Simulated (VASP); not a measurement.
TmSb2Cl2: relaxation of cell and atoms with PBE

Crystal: TmSb2Cl2.

```
CELL_PARAMETERS angstrom
3.92664 0.00000 0.00000
-1.96332 3.40057 0.00000
0.00000 0.00000 11.95998
ATOMIC_POSITIONS crystal
Tm 0.00000 0.00000 0.00000
Sb 0.33333 0.66667 0.57124
Sb 0.66667 0.33333 0.42876
Cl 0.33333 0.66667 0.12560
Cl 0.66667 0.33333 0.87440
```

The cell was generated, and may not be a known phase.

```json
{"Program": "VASP 6.6.1", "Task": "relaxation of cell and atoms", "Functional": "PBE", "Potentials or basis": "VASP PAW PBE potentials, release 64 (Tm_3, Sb, Cl), 4f in core", "Cutoff": "500 eV", "k mesh": "12 × 12 × 4", "Occupations": "gaussian, width 0.1 eV", "Spin": "no spin polarisation", "Dipole correction": "no", "Further INCAR settings": "ALGO = Normal; EDIFF = 1e-07; IBRION = 2; EDIFFG = -0.01; NSW = 100; ISIF = 3"}
```

| Quantity | Value |
| --- | --- |
| Relaxed volume | 33.93 Å³/atom |
| Relaxed cell | a = 3.910 Å, b = 3.910 Å, c = 12.811 Å, α = 90.00°, β = 90.00°, γ = 120.00° |
| Space group after relaxing (to 0.1 Å) | P-3m1 (No. 164) |
| Energy gained by relaxing | 2.6 meV/atom |
| Ionic steps | 22 |
| Pressure after relaxing | 0.0 GPa |
| Largest force after relaxing | 0.005 eV/Å |
| Band gap on the k mesh | zero (an odd number of electrons rules out a gap without spin polarisation) |

Forces in eV/Å, atoms in the order of the input:
```
Tm   0.000  0.000  0.000
Sb   0.000  0.000 -0.003
Sb   0.000  0.000  0.003
Cl   0.000  0.000  0.005
Cl   0.000  0.000 -0.005
```

The path:
| step | energy change (eV) | largest force (eV/Å) | pressure (GPa) | volume (Å³) |
| --- | --- | --- | --- | --- |
| 1 | 0.0000 | 0.1035 | 0.21 | 159.70 |
| 2 | -0.0019 | 0.0941 | -0.16 | 160.65 |
| 3 | -0.0020 | 0.0713 | -0.12 | 160.54 |
| 4 | -0.0035 | 0.0755 | -0.02 | 160.42 |
| 5 | -0.0047 | 0.0823 | 0.14 | 160.21 |
| 6 | -0.0061 | 0.0425 | 0.11 | 160.97 |
| 7 | -0.0069 | 0.1136 | 0.02 | 163.23 |
| 8 | -0.0072 | 0.0887 | 0.05 | 162.46 |
| 9 | -0.0084 | 0.0936 | -0.06 | 163.45 |
| 10 | -0.0092 | 0.0997 | -0.18 | 164.64 |
| 11 | -0.0091 | 0.1473 | -0.41 | 167.04 |
| 12 | -0.0095 | 0.1039 | -0.28 | 165.63 |
| 13 | -0.0100 | 0.0960 | -0.25 | 165.83 |
| 14 | -0.0113 | 0.0693 | -0.17 | 166.42 |
| 15 | -0.0128 | 0.0310 | -0.01 | 167.60 |
| 16 | -0.0114 | 0.0940 | 0.33 | 169.95 |
| 17 | -0.0130 | 0.0147 | 0.09 | 168.22 |
| 18 | -0.0130 | 0.0111 | 0.08 | 168.16 |
| 19 | -0.0131 | 0.0128 | 0.06 | 168.47 |
| 20 | -0.0132 | 0.0160 | 0.00 | 169.41 |
| 21 | -0.0132 | 0.0165 | -0.01 | 169.57 |
| 22 | -0.0132 | 0.0053 | 0.00 | 169.65 |

Final structure:
```xyz
5
Lattice="3.9103 0.0000 0.0000 -1.9552 3.3864 0.0000 0.0000 0.0000 12.8114" Properties=species:S:1:pos:R:3 pbc="T T T"
Tm   -1.9552    3.3864    0.0000
Sb    0.0000    2.2576    7.2675
Sb    1.9552    1.1288    5.5439
Cl    0.0000    2.2576    1.5186
Cl    1.9552    1.1288   11.2928
```

Levels at points of the mesh, in eV from the Fermi level:
| k point | band 15 | band 16 | band 17 | band 18 | band 19 | band 20 |
| --- | --- | --- | --- | --- | --- | --- |
| (0.00, 0.00, 0.00) | -0.52 | -0.52 | 0.57 | 0.64 | 0.64 | 1.12 |
| (0.50, 0.00, 0.00) | -2.92 | -2.39 | -0.61 | 0.71 | 0.91 | 2.37 |
| (0.00, 0.00, 0.50) | -0.52 | -0.52 | 0.37 | 0.64 | 0.64 | 0.88 |
| (0.50, 0.00, 0.50) | -2.92 | -2.39 | -0.61 | 0.71 | 0.90 | 2.38 |

Run time: 33 min on 1 thread of Intel(R) Xeon(R) 6975P-C (Granite Rapids), with other jobs on the host, peak memory 0.44 GiB.

Caveat: spin-orbit coupling is left out, which moves the levels of the heavy elements; this functional lacks dispersion, which binds layers or chains, so the pressure and a relaxed spacing across them are unreliable; the 4f electrons are frozen in the core, so they carry no moment and show no levels; an odd number of electrons without spin polarisation forces a metal; a magnetic or distorted state may lie lower; the run has no spin polarisation. With open d or f shells a metallic result of PBE can be an artefact of self-interaction; +U or a hybrid may open a gap.
